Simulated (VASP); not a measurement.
# Bi2Se5 (R-3m) in VASP: single point with PBE

Aim: the single point of Bi2Se5 with PBE.

All numbers are computed with VASP 6.6.1; they aren't measurements. Logs are shortened: lines on timing, memory, paths and dates and some standing lists are left out, and cuts for length are marked.

## (1) The cell of the first run

The structure is trigonal, space group R-3m (No. 166). Conventional cell: a = 5.321 Å, b = 5.321 Å, c = 21.485 Å, α = 90.00°, β = 90.00°, γ = 120.00°. Bi (site symmetry 3m) has 10 Se at 2.80 to 3.49 Å and 1 Bi at 3.84 Å within 3.9 Å. Se (site symmetry -3m) has 8 Se at 2.65 to 3.28 Å and 6 Bi at 3.49 Å within 3.5 Å. Within 3.6 Å of Se (site symmetry 3m) lie 8 Se at 2.65 to 3.59 Å and 3 Bi at 3.23 Å. Se (site symmetry 3m) has 4 Bi at 2.80 to 3.12 Å and 10 Se at 3.28 to 3.83 Å within 3.9 Å.

The cell was generated, and may not be a known phase.

## (2) Single point, PBE

Contents of INCAR:

```
SYSTEM = Bi2Se5
PREC     = Accurate       ! precision mode
ENCUT    = 500            ! plane-wave cutoff, eV
EDIFF    = 1E-6           ! SCF threshold, eV
ISMEAR   = 0              ! smearing method
SIGMA    = 0.15           ! smearing width, eV
LREAL    = .False.        ! projectors in reciprocal space
LASPH    = .True.         ! aspherical terms in the spheres
NELM     = 120            ! most SCF steps
ALGO     = Normal         ! electronic algorithm
ISIF     = 2              ! what is computed and relaxed
LWAVE    = .False.        ! write WAVECAR
LCHARG   = .False.        ! write CHGCAR
GGA      = PE             ! functional
NBANDS   = 39             ! bands
GGA_COMPAT= .False.
```

Contents of KPOINTS:

```
Automatic mesh
0
Gamma
  3 3 3
  0 0 0
```

Contents of POSCAR:

```
Bi2Se5
1.0
    2.6605283003      1.5360567304      7.1615665674
   -2.6605283003      1.5360567304      7.1615665674
    0.0000000000     -3.0721134608      7.1615665674
Bi Se
2 5
Direct
    0.9105807776      0.9105807776      0.9105807776
    0.0894192224      0.0894192224      0.0894192224
    0.5000000000      0.5000000000      0.5000000000
    0.6232790653      0.6232790653      0.6232790653
    0.3767209347      0.3767209347      0.3767209347
    0.7802177105      0.7802177105      0.7802177105
    0.2197822895      0.2197822895      0.2197822895
```

Potentials or basis: VASP PAW PBE potentials, release 64 (Bi_d, Se).

Run with:

```
$ cat potpaw_PBE.64/Bi_d/POTCAR potpaw_PBE.64/Se/POTCAR > POTCAR
$ mpirun -np 1 vasp_std > vasp.out
```

OUTCAR:

```text
SYSTEM = Bi2Se5
   PREC = Accurate
   ENCUT = 500
   EDIFF = 1E-6
   ISMEAR = 0
   LREAL = .False.
   LASPH = .True.
   NELM = 120
   ISIF = 2
   GGA = PE

 ion  position               nearest neighbor table
   1  0.911  0.911  0.911-   6 2.80   7 3.12   7 3.12   7 3.12   4 3.23   4 3.23   4 3.23   2 3.84

   2  0.089  0.089  0.089-   7 2.80   6 3.12   6 3.12   6 3.12   5 3.23   5 3.23   5 3.23   1 3.84

   3  0.500  0.500  0.500-   4 2.65   5 2.65
   4  0.623  0.623  0.623-   3 2.65   1 3.23   1 3.23   1 3.23
   5  0.377  0.377  0.377-   3 2.65   2 3.23   2 3.23   2 3.23
   6  0.780  0.780  0.780-   1 2.80   2 3.12   2 3.12   2 3.12
   7  0.220  0.220  0.220-   2 2.80   1 3.12   1 3.12   1 3.12

  LATTYP: Found a trigonal (rhomboedric) cell.
 ALAT       =     7.7926835439
 COS(alpha) =     0.7668734798

  Lattice vectors:

 A1 = (   2.6605283003,   1.5360567304,   7.1615665674)
 A2 = (  -2.6605283003,   1.5360567304,   7.1615665674)
 A3 = (   0.0000000000,  -3.0721134608,   7.1615665674)

Analysis of symmetry for initial positions (statically):
=====================================================================
 Subroutine PRICEL returns:
 Original cell was already a primitive cell.

 Routine SETGRP: Setting up the symmetry group for a
 trigonal (rhombohedral) supercell.

 Subroutine GETGRP returns: Found 12 space group operations
 (whereof 12 operations were pure point group operations)
 out of a pool of 12 trial point group operations.

The static configuration has the point symmetry D_3d.

Analysis of symmetry for dynamics (positions and initial velocities):
=====================================================================
 Subroutine PRICEL returns:
 Original cell was already a primitive cell.

 Routine SETGRP: Setting up the symmetry group for a
 trigonal (rhombohedral) supercell.

 Subroutine GETGRP returns: Found 12 space group operations
 (whereof 12 operations were pure point group operations)
 out of a pool of 12 trial point group operations.

The dynamic configuration has the point symmetry D_3d.

 Subroutine INISYM returns: Found 12 space group operations
 (whereof 12 operations are pure point group operations),
 and found     1 'primitive' translations

[... 84 lines left out ...]
   NELM   =    120;   NELMIN=  2; NELMDL= -5     # of ELM steps
   EDIFF  = 0.1E-05   stopping-criterion for ELM
   LREAL  =      F    real-space projection
   EDIFFG = 0.1E-04   stopping-criterion for IOM
   NSW    =      0    number of steps for IOM
   IBRION =     -1    ionic relax: 0-MD 1-quasi-New 2-CG
   NFREE  =      0    steps in history (QN), initial steepest desc. (CG)
   ISIF   =      2    stress and relaxation
   ISYM   =      2    0-nonsym 1-usesym 2-fastsym
   POTIM  = 0.5000    time-step for ionic-motion
   TEBEG  =    0.0;   TEEND  =   0.0 temperature during run
   PSTRESS=    0.0 pullay stress
   NELECT =      60.0000    total number of electrons
   NUPDOWN=      -1.0000    fix difference up-down
   EMIN   =  10.00;   EMAX   =-10.00  energy-range for DOS
   EFERMI =   0.00;   METHOD = LEGACY
   ISMEAR =     0;   SIGMA  =   0.15  broadening in eV -4-tet -1-fermi 0-gaus
   EFERMI_NEDOS =   21; number of points for ismear=-14 and -15
   IALGO  =     38    algorithm
   IMIX   =      4    mixing-type and parameters
     AMIX     =   0.40;   BMIX     =  1.00
     AMIX_MAG =   1.60;   BMIX_MAG =  1.00
  volume/ion in A,a.u.               =      25.09       169.29
  Fermi-wavevector in a.u.,A,eV,Ry     =   1.144495  2.162781 17.821837  1.309868
  Thomas-Fermi vector in A             =   2.281186
   LORBIT       =      0    0 simple, 1 ext, 2 COOP (PROOUT), +10 PAW based schemes
   GGA     = PE    functional components
   LHFCALC =     F    Hartree Fock is set to
   AEXX    =    0.0000 exact exchange contribution
   IVDW    =     0    specifies the selected vdW correction
   LEPSILON=     F    determine dielectric tensor
   LRPA    =     F    only Hartree local field effects (RPA)
 non-spin polarized calculation
 Gauss-broadening in eV      SIGMA  =   0.15
  energy-cutoff  :      500.00
  volume of cell :      175.60
 maximum number of plane-waves:      4478
 NGX is ok and might be reduce to    60
   NGX = 29   NGY = 29   NGZ = 29

 number of electron      60.0000003 magnetization

 Free energy of the ion-electron system (eV)
  ---------------------------------------------------
  ext. energy  EPLUGINS =         0.00000000
  ---------------------------------------------------
  free energy    TOTEN  =       -24.33936800 eV

  energy without entropy =      -24.27561927  energy(sigma->0) =      -24.30749363

 E-fermi :   5.3727     XC(G=0): -10.0437

 val. band max:        5.2793986249   @ k =  -0.3333   0.3333   0.3333
 cond. band min:       5.4024321987   @ k =  -0.3333   0.3333   0.0000
 fundamental gap:      0.1230335738
 Fermi energy:         5.3726643372

 k-point     1 :       0.0000    0.0000    0.0000
  band No.  band energies     occupation
      1     -17.9574      2.00000
      2     -17.9429      2.00000
      3     -17.9429      2.00000
      4     -17.9418      2.00000
      5     -17.9418      2.00000
      6     -17.9401      2.00000
[... 241 lines left out ...]
     38       9.0513      0.00000
     39      11.2552      0.00000

------------------------ aborting loop because EDIFF is reached ----------------------------------------

  FORCE on cell =-STRESS in cart. coord.  units (eV):
  Direction    XX          YY          ZZ          XY          YZ          ZX
  --------------------------------------------------------------------------------------
  -------------------------------------------------------------------------------------
  Total       -0.0582812     -0.0582812      0.7770133      0.0000000     -0.0000000      0.0000000
  in kB       -0.5317469     -0.5317469      7.0893209      0.0000000     -0.0000000      0.0000000
  external PRESSURE =       2.0086090 kB  Pullay stress =       0.0000000 kB

 VOLUME and BASIS-vectors are now :
 -----------------------------------------------------------------------------
  energy-cutoff  :      500.00
  volume of cell :      175.60
      direct lattice vectors                 reciprocal lattice vectors
     2.660528300  1.536056730  7.161566567     0.187932600  0.108502937  0.046544751
    -2.660528300  1.536056730  7.161566567    -0.187932600  0.108502937  0.046544751
     0.000000000 -3.072113461  7.161566567     0.000000000 -0.217005874  0.046544751

 POSITION                                       TOTAL-FORCE (eV/Angst)
 -----------------------------------------------------------------------------------
      0.00000      0.00000     19.56355        -0.000000      0.000000     -0.004329
      0.00000      0.00000      1.92115        -0.000000     -0.000000      0.004329
      0.00000      0.00000     10.74235         0.000000      0.000000     -0.000000
      0.00000      0.00000     13.39096        -0.000000      0.000000      0.012270
      0.00000      0.00000      8.09374        -0.000000     -0.000000     -0.012270
      0.00000      0.00000     16.76274        -0.000000     -0.000000     -0.006529
      0.00000      0.00000      4.72196        -0.000000      0.000000      0.006529
 -----------------------------------------------------------------------------------
    total drift:                                0.000000     -0.000000      0.000000

  FREE ENERGIE OF THE ION-ELECTRON SYSTEM (eV)
  ---------------------------------------------------
  free  energy   TOTEN  =       -24.3393680036 eV

  energy  without entropy=      -24.2756192660  energy(sigma->0) =      -24.30749363
```

OSZICAR:

```text
N       E                     dE             d eps       ncg     rms          rms(c)
DAV:   1     0.573099611295E+03    0.57310E+03   -0.27372E+04   468   0.152E+03
DAV:   2     0.489640012202E+02   -0.52414E+03   -0.50780E+03   484   0.386E+02
DAV:   3    -0.214938108565E+02   -0.70458E+02   -0.66867E+02   592   0.150E+02
DAV:   4    -0.251583840351E+02   -0.36646E+01   -0.36123E+01   510   0.348E+01
DAV:   5    -0.252829990665E+02   -0.12462E+00   -0.12451E+00   668   0.703E+00    0.674E+00
DAV:   6    -0.243604260830E+02    0.92257E+00   -0.19253E+00   611   0.735E+00    0.395E+00
DAV:   7    -0.243508666494E+02    0.95594E-02   -0.59555E-01   524   0.277E+00    0.230E+00
DAV:   8    -0.243396266801E+02    0.11240E-01   -0.11072E-01   574   0.132E+00    0.113E+00
DAV:   9    -0.243391839723E+02    0.44271E-03   -0.22204E-02   538   0.865E-01    0.135E-01
DAV:  10    -0.243392781892E+02   -0.94217E-04   -0.19380E-03   589   0.218E-01    0.855E-02
DAV:  11    -0.243393359972E+02   -0.57808E-04   -0.21816E-04   540   0.609E-02    0.415E-02
DAV:  12    -0.243393683574E+02   -0.32360E-04   -0.66447E-05   519   0.464E-02    0.607E-03
DAV:  13    -0.243393680036E+02    0.35384E-06   -0.55086E-06   505   0.129E-02
   1 F= -.24339368E+02 E0= -.24307494E+02  d E =-.637487E-01
```

stdout:

```text
POSCAR found type information on POSCAR BiSe
 POSCAR found :  2 types and       7 ions
 scaLAPACK will be used
 LDA part: xc-table for (Slater+PW92), standard interpolation
 POSCAR, INCAR and KPOINTS ok, starting setup
 FFT: planning ... GRIDC
 FFT: planning ... GRID_SOFT
 FFT: planning ... GRID
 WAVECAR not read
 entering main loop
```

Run time: 74 s. Hardware: 1 thread of Intel Xeon 8481C, shared host; peak memory 0.47 GiB.

What came out:

```
Free energy            : -24.3394 eV
Pressure               : 0.2 GPa
Largest force          : 0.012 eV/Å
Band gap on the k mesh : zero (bands 30 and 31 overlap by 0.94 eV)
```

Forces in eV/Å, atoms in the order of the input:
```
Bi   0.000  0.000 -0.004
Bi   0.000  0.000  0.004
Se   0.000  0.000  0.000
Se   0.000  0.000  0.012
Se   0.000  0.000 -0.012
Se   0.000  0.000 -0.007
Se   0.000  0.000  0.007
```

Caveat: the k points lie up to 0.46 Å⁻¹ apart, too coarse for converged energies and pressures of a metal; spin-orbit coupling is left out, which moves the levels of the heavy elements.

The gap in the log of VASP goes by the Fermi energy; the results here count the filled bands.